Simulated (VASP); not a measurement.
# PbO (P4/nmm) in VASP: settings compared, part 2 of 2

VASP 6.6.1.

## (4) Relaxation of shape and atoms at fixed volume, revPBE (27.09 Å³/atom)

This run uses another cell than the first one, of 27.09 Å³/atom.

The input, INCAR:

```
SYSTEM = PbO
ALGO     = Normal         ! electronic algorithm
EDIFF    = 1E-7           ! SCF threshold, eV
EDIFFG   = -0.01          ! ionic threshold
ENCUT    = 600            ! plane-wave cutoff, eV
GGA      = RE             ! functional
GGA_COMPAT= .False.      
IBRION   = 2              ! ionic algorithm
ISIF     = 4              ! what is computed and relaxed
ISMEAR   = 0              ! smearing method
LASPH    = .True.         ! aspherical terms in the spheres
LCHARG   = .False.        ! write CHGCAR
LREAL    = .False.        ! projectors in reciprocal space
LWAVE    = .False.        ! write WAVECAR
NELM     = 120            ! most SCF steps
NELMIN   = 4            
NSW      = 60             ! ionic steps
PREC     = Accurate       ! precision mode
SIGMA    = 0.05           ! smearing width, eV
```

The input, KPOINTS:

```
k-points
0
Gamma
  6 6 6
  0 0 0
```

The input, POSCAR:

```
PbO
1.0
    4.0771802530      0.0000000000      0.0000000000
    0.0000000000      4.0771802530      0.0000000000
    0.0000000000      0.0000000000      6.5181404660
Pb O
2 2
Direct
    0.5000000000      0.0000000000      0.1807863940
    0.0000000000      0.5000000000      0.8192136060
    0.0000000000      0.0000000000      0.0000000000
    0.5000000000      0.5000000000      0.0000000000
```

Potentials or basis: VASP PAW PBE potentials, release 64 (Pb_d, O).

The run is started by

```console
cat potpaw_PBE.64/Pb_d/POTCAR potpaw_PBE.64/O/POTCAR > POTCAR
mpirun -np 1 vasp_std > vasp.out
```

OUTCAR:

```text
SYSTEM = PbO
   EDIFF = 1E-7
   EDIFFG = -0.01
   ENCUT = 600
   GGA = RE
   IBRION = 2
   ISIF = 4
   ISMEAR = 0
   LASPH = .True.
   LREAL = .False.
   NELM = 120
   NELMIN = 4
   NSW = 60
   PREC = Accurate

 ion  position               nearest neighbor table
   1  0.500  0.000  0.181-   3 2.35   4 2.35   4 2.35   3 2.35   2 3.72   2 3.72   2 3.72   2 3.72

   2  0.000  0.500  0.819-   3 2.35   4 2.35   3 2.35   4 2.35   1 3.72   1 3.72   1 3.72   1 3.72

   3  0.000  0.000  0.000-   1 2.35   2 2.35   2 2.35   1 2.35
   4  0.500  0.500  0.000-   1 2.35   2 2.35   1 2.35   2 2.35

  LATTYP: Found a simple tetragonal cell.
 ALAT       =     4.0771802530
 C/A-ratio  =     1.5986883242

  Lattice vectors:

 A1 = (   4.0771802530,   0.0000000000,   0.0000000000)
 A2 = (   0.0000000000,   4.0771802530,   0.0000000000)
 A3 = (   0.0000000000,   0.0000000000,   6.5181404660)

Analysis of symmetry for initial positions (statically):
=====================================================================
 Subroutine PRICEL returns:
 Original cell was already a primitive cell.

 Routine SETGRP: Setting up the symmetry group for a
 simple tetragonal supercell.

 Subroutine GETGRP returns: Found 16 space group operations
 (whereof  8 operations were pure point group operations)
 out of a pool of 16 trial point group operations.

The static configuration has the point symmetry D_2d.
 The point group associated with its full space group is D_4h.

Analysis of symmetry for dynamics (positions and initial velocities):
=====================================================================
 Subroutine PRICEL returns:
 Original cell was already a primitive cell.

 Routine SETGRP: Setting up the symmetry group for a
 simple tetragonal supercell.

 Subroutine GETGRP returns: Found 16 space group operations
 (whereof  8 operations were pure point group operations)
 out of a pool of 16 trial point group operations.

The dynamic configuration has the point symmetry D_2d.
 The point group associated with its full space group is D_4h.

 Subroutine INISYM returns: Found 16 space group operations
 (whereof  8 operations are pure point group operations),
 and found     1 'primitive' translations

----------------------------------------------------------------------------------------

                                     Primitive cell

  volume of cell :     108.3536

  direct lattice vectors                    reciprocal lattice vectors
     4.077180253  0.000000000  0.000000000     0.245267547  0.000000000  0.000000000
     0.000000000  4.077180253  0.000000000     0.000000000  0.245267547  0.000000000
     0.000000000  0.000000000  6.518140466     0.000000000  0.000000000  0.153417989

  length of vectors
     4.077180253  4.077180253  6.518140466     0.245267547  0.245267547  0.153417989

  position of ions in fractional coordinates (direct lattice)
     0.500000000  0.000000000  0.180786394
     0.000000000  0.500000000  0.819213606
     0.000000000  0.000000000  0.000000000
     0.500000000  0.500000000  0.000000000

  ion indices of the primitive-cell ions
   primitive index   ion index
[... 30 lines left out ...]

 Following reciprocal coordinates:
            Coordinates               Weight
  0.000000  0.000000  0.000000      1.000000
  0.166667  0.000000  0.000000      4.000000
  0.333333  0.000000  0.000000      4.000000
  0.500000  0.000000  0.000000      2.000000
  0.166667  0.166667  0.000000      4.000000
  0.333333  0.166667  0.000000      8.000000
[... 16 lines left out ...]
  0.333333  0.000000  0.333333      8.000000
  0.500000  0.000000  0.333333      4.000000
 [... further k-points ...]
   k-points           NKPTS =     40   k-points in BZ     NKDIM =     40   number of bands    NBANDS=     24
   number of dos      NEDOS =    301   number of ions     NIONS =      4
   total plane-waves  NPLWV =  69984
   dimension x,y,z NGX =    36 NGY =   36 NGZ =   54
   dimension x,y,z NGXF=    72 NGYF=   72 NGZF=  108
   ions per type =               2   2
   NGX,Y,Z   is equivalent  to a cutoff of  14.68, 14.68, 13.77 a.u.
   NGXF,Y,Z  is equivalent  to a cutoff of  29.36, 29.36, 27.55 a.u.
 SYSTEM =  PbO
   PREC   = accura    normal or accurate (medium, high low for compatibility)
   ISTART =      0    job   : 0-new  1-cont  2-samecut
   ICHARG =      2    charge: 1-file 2-atom 10-const
   ISPIN  =      1    spin polarized calculation?
   LNONCOLLINEAR =      F non collinear calculations
   LSORBIT =      F    spin-orbit coupling
   LASPH  =      T    aspherical Exc in radial PAW
   ENCUT  =  600.0 eV  44.10 Ry    6.64 a.u.   8.14  8.14 13.02*2*pi/ulx,y,z
   NELM   =    120;   NELMIN=  4; NELMDL= -5     # of ELM steps
   EDIFF  = 0.1E-06   stopping-criterion for ELM
   LREAL  =      F    real-space projection
   EDIFFG = -.1E-01   stopping-criterion for IOM
   NSW    =     60    number of steps for IOM
   IBRION =      2    ionic relax: 0-MD 1-quasi-New 2-CG
   NFREE  =      1    steps in history (QN), initial steepest desc. (CG)
   ISIF   =      4    stress and relaxation
   ISYM   =      2    0-nonsym 1-usesym 2-fastsym
   POTIM  = 0.5000    time-step for ionic-motion
   TEBEG  =    0.0;   TEEND  =   0.0 temperature during run
   PSTRESS=    0.0 pullay stress
   NELECT =      40.0000    total number of electrons
   NUPDOWN=      -1.0000    fix difference up-down
   EMIN   =  10.00;   EMAX   =-10.00  energy-range for DOS
   EFERMI =   0.00;   METHOD = LEGACY
   ISMEAR =     0;   SIGMA  =   0.05  broadening in eV -4-tet -1-fermi 0-gaus
   EFERMI_NEDOS =   21; number of points for ismear=-14 and -15
   IALGO  =     38    algorithm
   IMIX   =      4    mixing-type and parameters
     AMIX     =   0.40;   BMIX     =  1.00
     AMIX_MAG =   1.60;   BMIX_MAG =  1.00
  volume/ion in A,a.u.               =      27.09       182.80
  Fermi-wavevector in a.u.,A,eV,Ry     =   1.174394  2.219282 18.765157  1.379200
  Thomas-Fermi vector in A             =   2.310791
   LORBIT       =      0    0 simple, 1 ext, 2 COOP (PROOUT), +10 PAW based schemes
   GGA     = RE    functional components
   LHFCALC =     F    Hartree Fock is set to
   AEXX    =    0.0000 exact exchange contribution
   IVDW    =     0    specifies the selected vdW correction
   LEPSILON=     F    determine dielectric tensor
   LRPA    =     F    only Hartree local field effects (RPA)
 conjugate gradient relaxation of ions
 non-spin polarized calculation
 Gauss-broadening in eV      SIGMA  =   0.05
  energy-cutoff  :      600.00
  volume of cell :      108.35
 maximum number of plane-waves:      3648
 NGX is ok and might be reduce to    36

--------------------------------------- Ionic step        1  -------------------------------------------

 number of electron      39.9999995 magnetization

 Free energy of the ion-electron system (eV)
  ---------------------------------------------------
  ext. energy  EPLUGINS =         0.00000000
  ---------------------------------------------------
  free energy    TOTEN  =       -20.32123696 eV

  energy without entropy =      -20.32123696  energy(sigma->0) =      -20.32123696

------------------------ aborting loop because EDIFF is reached ----------------------------------------

  FORCE on cell =-STRESS in cart. coord.  units (eV):
  Direction    XX          YY          ZZ          XY          YZ          ZX
  --------------------------------------------------------------------------------------
  -------------------------------------------------------------------------------------
  Total        0.7610586      0.7610586      0.7079693      0.0000000      0.0000000      0.0000000
  in kB       11.2534358     11.2534358     10.4684272      0.0000000      0.0000000      0.0000000
  external PRESSURE =      10.9917663 kB  Pullay stress =       0.0000000 kB
[... 139 lines left out ...]
--------------------------------------- Ionic step        5  -------------------------------------------

 number of electron      40.0000003 magnetization

 Free energy of the ion-electron system (eV)
  ---------------------------------------------------
  ext. energy  EPLUGINS =         0.00000000
  ---------------------------------------------------
  free energy    TOTEN  =       -20.32860405 eV

  energy without entropy =      -20.32860405  energy(sigma->0) =      -20.32860405

 E-fermi :   2.8070     XC(G=0):  -7.8105

 val. band max:        2.5599580991   @ k =   0.0000   0.0000   0.0000
 cond. band min:       4.3676883446   @ k =   0.0000   0.0000   0.0000
 fundamental gap:      1.8077302456
 Fermi energy:         2.8070094117

 k-point     1 :       0.0000    0.0000    0.0000
  band No.  band energies     occupation
      1     -15.0961      2.00000
      2     -14.7748      2.00000
      3     -13.2181      2.00000
      4     -13.2181      2.00000
      5     -13.1826      2.00000
      6     -13.1686      2.00000
[... 637 lines left out ...]
     23       8.0150      0.00000
     24       8.0150      0.00000

 [... further k-points ...]
[... 5 lines left out ...]
  --------------------------------------------------------------------------------------
  -------------------------------------------------------------------------------------
  Total        0.0408994      0.0408994      0.0373086      0.0000000      0.0000000     -0.0000000
  in kB        0.6047612      0.6047612      0.5516654      0.0000000      0.0000000     -0.0000000
  external PRESSURE =       0.5870626 kB  Pullay stress =       0.0000000 kB
[... 19 lines left out ...]
  FREE ENERGIE OF THE ION-ELECTRON SYSTEM (eV)
  ---------------------------------------------------
  free  energy   TOTEN  =       -20.3286040472 eV

  energy  without entropy=      -20.3286040472  energy(sigma->0) =      -20.32860405

 reached required accuracy - stopping structural energy minimisation
```

Run time: 9.6 min. Hardware: 1 thread of Oxide Virtual Turin-like, shared host; peak memory 0.29 GiB.

Results:

- Free energy: -20.3286 eV
- Energy gained by relaxing: 1.8 meV/atom
- Ionic steps: 5
- Pressure after relaxing: 0.1 GPa
- Largest force after relaxing: 0.006 eV/Å
- Band gap on the k mesh: 1.81 eV

Forces on the atoms (eV/Å):
```
Pb   0.000  0.000  0.006
Pb   0.000  0.000 -0.006
O    0.000  0.000  0.000
O    0.000  0.000  0.000
```

The path:
```csv
step,energy change (eV),largest force (eV/Å),pressure (GPa),volume (Å³)
1,0.0000,0.2959,1.10,108.35
2,-0.0056,0.0924,0.53,108.35
3,-0.0062,0.0028,0.27,108.35
4,-0.0067,0.0002,0.21,108.35
5,-0.0074,0.0056,0.06,108.35
```

Final structure:
```
Pb O
1.0
     4.09662    0.00000    0.00000
     0.00000    4.09662    0.00000
     0.00000    0.00000    6.45643
Pb O
2 2
Cartesian
  2.0483 0.0000 1.1909
  0.0000 2.0483 5.2655
  0.0000 0.0000 0.0000
  2.0483 2.0483 0.0000
```

Levels at points of the mesh, in eV from the valence-band top:
| k point | band 17 | band 18 | band 19 | band 20 | band 21 | band 22 | band 23 | band 24 |
| --- | --- | --- | --- | --- | --- | --- | --- | --- |
| (0.00, 0.00, 0.00) | -1.27 | -1.27 | -1.27 | 0.00 | 1.81 | 3.66 | 5.66 | 5.66 |
| (0.50, 0.00, 0.00) | -2.48 | -2.48 | -0.97 | -0.97 | 3.23 | 3.23 | 5.08 | 5.08 |
| (0.50, 0.50, 0.00) | -1.49 | -1.49 | -0.66 | -0.66 | 2.49 | 2.49 | 5.59 | 5.59 |
| (0.00, 0.00, 0.50) | -1.27 | -1.27 | -1.27 | -0.47 | 1.90 | 3.84 | 5.08 | 5.08 |
| (0.50, 0.00, 0.50) | -2.48 | -2.48 | -0.79 | -0.79 | 3.03 | 3.03 | 5.59 | 5.59 |
| (0.50, 0.50, 0.50) | -1.57 | -1.57 | -0.66 | -0.66 | 3.47 | 3.47 | 4.29 | 4.29 |

Caveat: the PAW data sets were made with another functional, which shifts forces and pressure a little; spin-orbit coupling is left out, which moves the levels of the heavy elements.

## (5) Summary

| task | level | spin | cell | gap on the mesh (eV) | pressure (GPa) | relaxed volume (Å³/atom) | largest force (eV/Å) |
| --- | --- | --- | --- | --- | --- | --- | --- |
| relaxation of shape and atoms at fixed volume | revPBE | off | relaxed from a = 4.061, b = 4.061, c = 6.437 Å, 4 atoms, atomic positions A | 1.80 | 0.1 | 26.54 | - |
| single point | PBE | collinear, ferromagnetic start | a = 4.022, b = 4.022, c = 4.904 Å, 4 atoms, atomic positions B | 1.20 | 2.7 | - | 0.04 |
| relaxation of shape and atoms at fixed volume | revPBE | off | relaxed from a = 4.077, b = 4.077, c = 6.518 Å, 4 atoms, atomic positions C | 1.81 | 0.1 | 27.09 | 0.01 |

Alike in all rows: potentials or basis VASP PAW PBE potentials, release 64 (Pb_d, O); k mesh 6 × 6 × 6; cutoff (eV) 600; smearing gaussian 0.05 eV.

Caveats: spin-orbit coupling is left out, which moves the levels of the heavy elements; the PAW data sets were made with another functional, which shifts forces and pressure a little (at least some runs).

Total energies depend on the potentials used, so only differences within one code and one set of settings carry meaning.
